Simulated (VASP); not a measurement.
# WS2 in VASP: further runs, part 2 of 2

VASP 6.6.1.

### Step 5. Single point, PBEsol

The input, INCAR:

```
SYSTEM = WS2
ALGO = Normal
DIPOL = 0.5 0.5 0.297
EDIFF = 1E-6
ENCUT = 400
GGA = PS
GGA_COMPAT = .FALSE.
IDIPOL = 3
ISIF = 2
ISMEAR = -1
LASPH = .TRUE.
LCHARG = .FALSE.
LDIPOL = .TRUE.
LREAL = .FALSE.
LWAVE = .FALSE.
NBANDS = 20
NELM = 120
NELMDL = -8
PREC = Accurate
SIGMA = 0.5
```

The input, KPOINTS:

```
k-points
0
G
  6 6 1
  0 0 0
```

The input, POSCAR:

```
WS2
1.0
    3.2318841505      0.0000000000      0.0000000000
   -1.6159420752      2.7988937764      0.0000000000
    0.0000000000      0.0000000000     30.3448279144
W S
1 2
Direct
    0.0000000000      0.0000000000      0.2965909059
    0.3333333333      0.6666666667      0.3474124203
    0.6666666667      0.3333333333      0.2457693915
```

Potentials or basis: VASP PAW PBE potentials, release 64 (W_sv, S).

Command:

```bash
cat potpaw_PBE.64/W_sv/POTCAR potpaw_PBE.64/S/POTCAR > POTCAR
mpirun -np 1 vasp_std > vasp.out
```

OUTCAR:

```text
SYSTEM = WS2
   EDIFF = 1E-6
   ENCUT = 400
   GGA = PS
   ISIF = 2
   ISMEAR = -1
   LASPH = .TRUE.
   LREAL = .FALSE.
   NELM = 120
   NELMDL = -8
   PREC = Accurate

 ion  position               nearest neighbor table
   1  0.000  0.000  0.297-   3 2.42   2 2.42   3 2.42   2 2.42   3 2.42   2 2.42
   2  0.333  0.667  0.347-   1 2.42   1 2.42   1 2.42
   3  0.667  0.333  0.246-   1 2.42   1 2.42   1 2.42

  LATTYP: Found a hexagonal cell.
 ALAT       =     3.2318841505
 C/A-ratio  =     9.3892065747

  Lattice vectors:

 A1 = (   3.2318841505,   0.0000000000,   0.0000000000)
 A2 = (  -1.6159420752,   2.7988937764,   0.0000000000)
 A3 = (   0.0000000000,   0.0000000000,  30.3448279144)

Analysis of symmetry for initial positions (statically):
=====================================================================
 Subroutine PRICEL returns:
 Original cell was already a primitive cell.

 Routine SETGRP: Setting up the symmetry group for a
 hexagonal supercell.

 Subroutine GETGRP returns: Found 12 space group operations
 (whereof  6 operations were pure point group operations)
 out of a pool of 24 trial point group operations.

The static configuration has the point symmetry C_3v.
 The point group associated with its full space group is D_3d.

Analysis of symmetry for dynamics (positions and initial velocities):
=====================================================================
 Subroutine PRICEL returns:
 Original cell was already a primitive cell.

 Routine SETGRP: Setting up the symmetry group for a
 hexagonal supercell.

 Subroutine GETGRP returns: Found 12 space group operations
 (whereof  6 operations were pure point group operations)
 out of a pool of 24 trial point group operations.

The dynamic configuration has the point symmetry C_3v.
 The point group associated with its full space group is D_3d.

 Subroutine INISYM returns: Found 12 space group operations
 (whereof  6 operations are pure point group operations),
 and found     1 'primitive' translations

[... 102 lines left out ...]
   LORBIT       =      0    0 simple, 1 ext, 2 COOP (PROOUT), +10 PAW based schemes
   GGA     = PS    functional components
   LHFCALC =     F    Hartree Fock is set to
   AEXX    =    0.0000 exact exchange contribution
   IVDW    =     0    specifies the selected vdW correction
   LEPSILON=     F    determine dielectric tensor
   LRPA    =     F    only Hartree local field effects (RPA)
 non-spin polarized calculation
  energy-cutoff  :      400.00
  volume of cell :      274.49
 maximum number of plane-waves:      5017
 NGX is ok and might be reduce to    24
   NGX = 11   NGY = 11   NGZ = 99

 dipolmoment           0.000000      0.000000     -0.000011 electrons x Angstroem

 number of electron      26.0000009 magnetization

 dipolmoment           0.000000      0.000000      0.000010 electrons x Angstroem

 Free energy of the ion-electron system (eV)
  ---------------------------------------------------
  ext. energy  EPLUGINS =         0.00000000
  ---------------------------------------------------
  free energy    TOTEN  =       -24.86688985 eV

  energy without entropy =      -23.68226244  energy(sigma->0) =      -24.27457614

 E-fermi :  -2.6473     XC(G=0):  -2.5593

 val. band max:       -3.0679723171   @ k =   0.3333   0.1667   0.0000
 cond. band min:      -2.3599161652   @ k =   0.1667   0.1667   0.0000
 fundamental gap:      0.7080561519
 Fermi energy:        -2.6473421088

 k-point     1 :       0.0000    0.0000    0.0000
  band No.  band energies     occupation
      1     -77.3561      2.00000
      2     -41.5272      2.00000
      3     -41.5055      2.00000
      4     -41.5055      2.00000
      5     -17.9033      2.00000
      6     -16.3268      2.00000
[... 150 lines left out ...]
     19       5.7534      0.00000
     20       5.9002      0.00000

------------------------ aborting loop because EDIFF is reached ----------------------------------------

 vacuum level on the upper side and lower side of the slab       (xc-potential included)        -0.008        -0.008

  FORCE on cell =-STRESS in cart. coord.  units (eV):
  Direction    XX          YY          ZZ          XY          YZ          ZX
  --------------------------------------------------------------------------------------
  -------------------------------------------------------------------------------------
  Total       -0.4508770     -0.4508770      0.3966177     -0.0000000      0.0000000      0.0000000
  in kB       -2.6317327     -2.6317327      2.3150258     -0.0000000      0.0000000      0.0000000
  external PRESSURE =      -0.9828132 kB  Pullay stress =       0.0000000 kB

 VOLUME and BASIS-vectors are now :
 -----------------------------------------------------------------------------
  energy-cutoff  :      400.00
  volume of cell :      274.49
      direct lattice vectors                 reciprocal lattice vectors
     3.231884150  0.000000000  0.000000000     0.309417032  0.178642006  0.000000000
    -1.615942075  2.798893776  0.000000000     0.000000000  0.357284013  0.000000000
     0.000000000  0.000000000 30.344827914     0.000000000  0.000000000  0.032954545

 POSITION                                       TOTAL-FORCE (eV/Angst)
 -----------------------------------------------------------------------------------
      0.00000      0.00000      9.00000         0.000000      0.000000     -0.000000
     -0.00000      1.86593     10.54217        -0.000000     -0.000000      0.137079
      1.61594      0.93296      7.45783         0.000000      0.000000     -0.137079
 -----------------------------------------------------------------------------------
    total drift:                               -0.000000      0.000000      0.000303

  FREE ENERGIE OF THE ION-ELECTRON SYSTEM (eV)
  ---------------------------------------------------
  free  energy   TOTEN  =       -24.8668898474 eV

  energy  without entropy=      -23.6822624425  energy(sigma->0) =      -24.27457614

 vacuum level on the upper side and lower side of the slab         2.430         2.430
```

OSZICAR:

```text
N       E                     dE             d eps       ncg     rms          rms(c)
DAV:   1     0.150066457562E+03    0.15007E+03   -0.11794E+04   352   0.800E+02
DAV:   2    -0.109067006689E+02   -0.16097E+03   -0.15611E+03   388   0.203E+02
DAV:   3    -0.260631717947E+02   -0.15156E+02   -0.14989E+02   396   0.607E+01
[... 16 lines left out ...]
DAV:  20    -0.248668517522E+02   -0.31504E-04   -0.19476E-06   288   0.590E-03    0.358E-03
DAV:  21    -0.248668759162E+02   -0.24164E-04   -0.24240E-06   280   0.356E-03    0.551E-03
DAV:  22    -0.248668807238E+02   -0.48075E-05   -0.27472E-07   244   0.148E-03    0.432E-03
DAV:  23    -0.248668888547E+02   -0.81309E-05   -0.60034E-07   248   0.178E-03    0.268E-03
DAV:  24    -0.248668898474E+02   -0.99280E-06   -0.35655E-07   240   0.920E-04
   1 F= -.24866890E+02 E0= -.24274576E+02  d E =-.118463E+01
```

stdout:

```text
POSCAR found type information on POSCAR W S
 POSCAR found :  2 types and       3 ions
 scaLAPACK will be used
 -----------------------------------------------------------------------------
|                                                                             |
|                                                                             |
|     You enforced a specific xc type in the INCAR file but a different       |
|     I HOPE YOU KNOW WHAT YOU ARE DOING!                                     |
|                                                                             |
 -----------------------------------------------------------------------------

 LDA part: xc-table for (Slater+PW92), standard interpolation
 POSCAR, INCAR and KPOINTS ok, starting setup
 FFT: planning ... GRIDC
 FFT: planning ... GRID_SOFT
 FFT: planning ... GRID
 WAVECAR not read
 entering main loop
```

It took 43 s on 1 thread of Intel Xeon 8481C, shared host; peak memory 0.33 GiB.

What came out:

```yaml
Free_energy: -24.8669 eV
Largest_force: 0.137 eV/Å
Band_gap_on_the_k_mesh: zero (bands 13 and 14 overlap by 1.31 eV)
```

Forces on the atoms (eV/Å):
```
W    0.000  0.000  0.000
S    0.000  0.000  0.137
S    0.000  0.000 -0.137
```

Levels at points of the mesh, in eV from the Fermi level:
```
           k point  band 9  band 10  band 11  band 12  band 13  band 14  band 15  band 16  band 17  band 18
(0.00, 0.00, 0.00)   -4.18    -2.95    -0.69    -0.69    -0.53    -0.48    -0.48     3.68     3.68     4.52
(0.50, 0.00, 0.00)   -4.91    -4.26    -3.02    -1.91    -1.89     1.68     2.38     4.07     4.24     4.79
```

Caveat: the k points lie up to 0.37 Å⁻¹ apart, too coarse for converged energies and pressures of a metal; so wide a smearing shifts energies and pressures; the PAW data sets were made with another functional, which shifts forces and pressure a little; spin-orbit coupling is left out, which moves the levels of the heavy elements.

### Step 6. The runs side by side

| smearing | gap on the mesh (eV) | largest force (eV/Å) |
| --- | --- | --- |
| fermi-dirac 0.02 eV | none | 0.01 |
| methfessel-paxton 0.5 eV | none | 0.01 |
| methfessel-paxton 0.001 eV | none | 0.01 |
| fermi-dirac 0.5 eV | none | 0.14 |

Alike in all rows: task single point; level PBEsol; potentials or basis VASP PAW PBE potentials, release 64 (W_sv, S); no spin polarisation; cell as given; k mesh 6 × 6 × 1; cutoff (eV) 400.

Caveats: all runs use coarse meshes; the PAW data sets were made with another functional, which shifts forces and pressure a little; spin-orbit coupling is left out, which moves the levels of the heavy elements; so wide a smearing shifts energies and pressures (at least some runs).

Absolute energies hang on the potentials; compare differences alone.

The gap in the log of VASP goes by the Fermi energy; the results here count the filled bands.